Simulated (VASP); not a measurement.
# H24C7SO7 in VASP: a series of runs, part 2 of 2

VASP 6.6.1.

## 3. Single point, PBE+D3(BJ)

File INCAR:

```
  ALGO = Normal
  EDIFF = 1E-6
  ENCUT = 520
  GGA = PE
  ISIF = 2
  ISMEAR = -1
  IVDW = 12
  LASPH = True
  LCHARG = False
  LREAL = Auto
  LWAVE = False
  NBANDS = 75
  NELM = 80
  PREC = Accurate
  SIGMA = 0.05
```

File KPOINTS:

```
k-points
0
Gamma
  1 1 1
```

File POSCAR:

```
H24C7SO7
1.0
    8.5748860000      0.0000000000      0.0000000000
    0.0000000000      8.5748860000      0.0000000000
    0.0000000000      0.0000000000      8.5748860000
O C S H
7 7 1 24
Direct
    0.2649597907      1.0572268832      0.2450878064
    0.9434527759      0.6214776500      0.9588582286
    0.8438479532      0.4425131716      0.5463862727
    0.2982430320      0.6044161987      0.9466831396
    0.4657554631      0.4486357020      0.1914661023
    0.7315082673      0.5963811064      0.1867896553
    0.0665664826      0.3329723567      1.0877345775
    0.3306166403      0.9968529028      0.3468850781
    0.9415052282      0.7521499411      0.8567810697
    1.0045148122      0.4231543137      0.5181876470
    0.3663488937      0.7586806402      0.9337383611
    0.4403090607      0.4396909766      0.3567161126
    0.7715321230      0.7509137731      0.2350701805
    0.0024839980      0.2253207798      0.9831500967
    0.4077138751      0.9046884122      0.4801113391
    0.8251421652      0.7472869027      0.7972933984
    1.0467777647      0.5805441612      0.9702752900
    0.9419017349      0.8639065289      0.9172250220
    1.0369350683      0.7455609322      0.7721851929
    1.0639441737      0.4406239337      0.6272269975
    0.7847801125      0.4448688881      0.4501051093
    1.0166899012      0.3029078171      0.4702686426
    1.0540664914      0.4921114986      0.4214983150
    0.3891480307      0.7784243429      0.8075909114
    0.3474565143      0.5601707125      1.0458448077
    0.2897764472      0.8483144849      0.9798147754
    0.4861988836      0.7510770406      0.9835815893
    0.3111295007      0.4454753101      0.3839118094
    0.5696052402      0.4864904326      0.1673958114
    0.4853592223      0.3349199045      0.4157956152
    0.4977908744      0.5403453760      0.4014047534
    0.6668776704      0.8018882117      0.2838754941
    0.8048503502      0.5736052934      0.0961995296
    0.8702856225      0.7611879621      0.3196194095
    0.8107163174      0.8205590138      0.1352321185
   -0.1210744959      0.2426387943      0.9655988429
    0.1696465702      0.3502437234      1.0414948957
    0.0601057553      0.2340555898      0.8706588053
    0.0136211723      0.1046078047      1.0248882609
```

Potentials or basis: VASP PAW PBE potentials, release 64 (O, C, S, H).

Command:

```console
cat potpaw_PBE.64/O/POTCAR potpaw_PBE.64/C/POTCAR potpaw_PBE.64/S/POTCAR potpaw_PBE.64/H/POTCAR > POTCAR
mpirun -np 1 vasp_gam > vasp.out
```

OUTCAR:

```text
EDIFF = 1E-6
   ENCUT = 520
   GGA = PE
   ISIF = 2
   ISMEAR = -1
   IVDW = 12
   LASPH = True
   LREAL = Auto
   NELM = 80
   PREC = Accurate
 IVDW          = 12

 ion  position               nearest neighbor table
   1  0.265  0.057  0.245-   8 1.16
   2  0.943  0.621  0.959-  17 0.96   9 1.42
   3  0.844  0.443  0.546-  21 0.97  10 1.41
   4  0.298  0.604  0.947-  25 1.02  11 1.45
   5  0.466  0.449  0.191-  29 0.97  12 1.44
   6  0.732  0.596  0.187-  33 1.02  13 1.43
[... 349 lines left out ...]
  -------------------------------------------------------------------------------------
  Total       0.43912     3.10700     1.05809    -1.31736     0.90492     2.33139
  in kB       1.11586     7.89527     2.68873    -3.34756     2.29950     5.92433
  external pressure =        3.90 kB  Pullay stress =        0.00 kB

 VOLUME and BASIS-vectors are now :
 -----------------------------------------------------------------------------
  energy-cutoff  :      520.00
  volume of cell :      630.50
      direct lattice vectors                 reciprocal lattice vectors
     8.574886000  0.000000000  0.000000000     0.116619626  0.000000000  0.000000000
     0.000000000  8.574886000  0.000000000     0.000000000  0.116619626  0.000000000
     0.000000000  0.000000000  8.574886000     0.000000000  0.000000000  0.116619626

 POSITION                                       TOTAL-FORCE (eV/Angst)
 -----------------------------------------------------------------------------------
      2.27200      0.49071      2.10160        -0.548439      0.882493     -1.135856
      8.09000      5.32910      8.22210        -0.864469      0.142912      0.067259
      7.23590      3.79450      4.68520        -0.852042      0.786262      0.582235
      2.55740      5.18280      8.11770         0.394486     -0.197453      1.388838
      3.99380      3.84700      1.64180        -1.807781     -1.172344     -0.375382
      6.27260      5.11390      1.60170         1.229711     -0.341851     -0.706956
[... 31 lines left out ...]
      0.51540      2.00700      7.46580         0.034934     -0.100786     -0.545859
      0.11680      0.89700      0.21341         0.228756     -0.231146      0.125711
 -----------------------------------------------------------------------------------
    total drift:                                0.027457     -0.009070      0.020026

  FREE ENERGIE OF THE ION-ELECTRON SYSTEM (eV)
  ---------------------------------------------------
  free  energy   TOTEN  =      -202.9658777222 eV

  energy  without entropy=     -202.9658777222  energy(sigma->0) =     -202.96587772
```

stdout:

```text
POSCAR found type information on POSCAR O C S H
 POSCAR found :  4 types and      39 ions
 scaLAPACK will be used
 LDA part: xc-table for (Slater+PW92), standard interpolation
 POSCAR, INCAR and KPOINTS ok, starting setup
 FFT: planning ... GRIDC
 FFT: planning ... GRID_SOFT
 FFT: planning ... GRID
 WAVECAR not read
 entering main loop
```

It took 54 s on 1 thread of Intel Xeon Platinum 8488C (Sapphire Rapids), shared host; peak memory 0.53 GiB.

Results:

| Item | Value |
| --- | --- |
| Free energy | -202.9659 eV |
| Pressure | 0.4 GPa |
| Largest force | 2.189 eV/Å |
| Band gap on the k mesh | 3.77 eV |
| Dispersion energy per atom | -0.030 eV |

Forces in eV/Å, atoms in the order of the input:
```
O   -0.548  0.882 -1.136
O   -0.864  0.143  0.067
O   -0.852  0.786  0.582
O    0.394 -0.197  1.389
O   -1.808 -1.172 -0.375
O    1.230 -0.342 -0.707
O    0.924  0.721  0.116
C   -0.122 -0.472  0.212
C   -1.183 -0.401 -0.614
C   -0.302 -1.411 -1.646
C    1.021 -1.263 -1.057
C   -0.936  0.018 -0.438
C    0.451  0.282 -0.054
C   -0.362 -1.074 -0.399
S    0.638 -0.430  0.935
H    0.733  0.016 -0.081
H    1.055 -0.211  0.156
H    0.371  0.331  0.395
H   -0.037  0.074 -0.128
H    0.480  0.033  0.465
H    0.171  0.037 -0.330
H    0.627  0.012  0.544
H   -0.147  0.624  0.267
H   -0.375  0.169  0.276
H   -0.550  0.096 -0.977
H    0.023  0.380  0.342
H   -0.547  0.566  0.278
H    0.970  0.047 -0.438
H    0.740  0.541  0.469
H    0.190 -0.176 -0.352
H    0.323  0.868  1.077
H   -0.265  0.336  0.299
H   -0.323  0.246  0.708
H   -0.451 -0.538 -0.033
H   -0.235  0.109 -0.158
H   -0.627  0.441 -0.024
H   -0.071  0.261  0.790
H    0.035 -0.101 -0.546
H    0.229 -0.231  0.126
```

Caveat: the k points lie up to 0.73 Å⁻¹ apart.
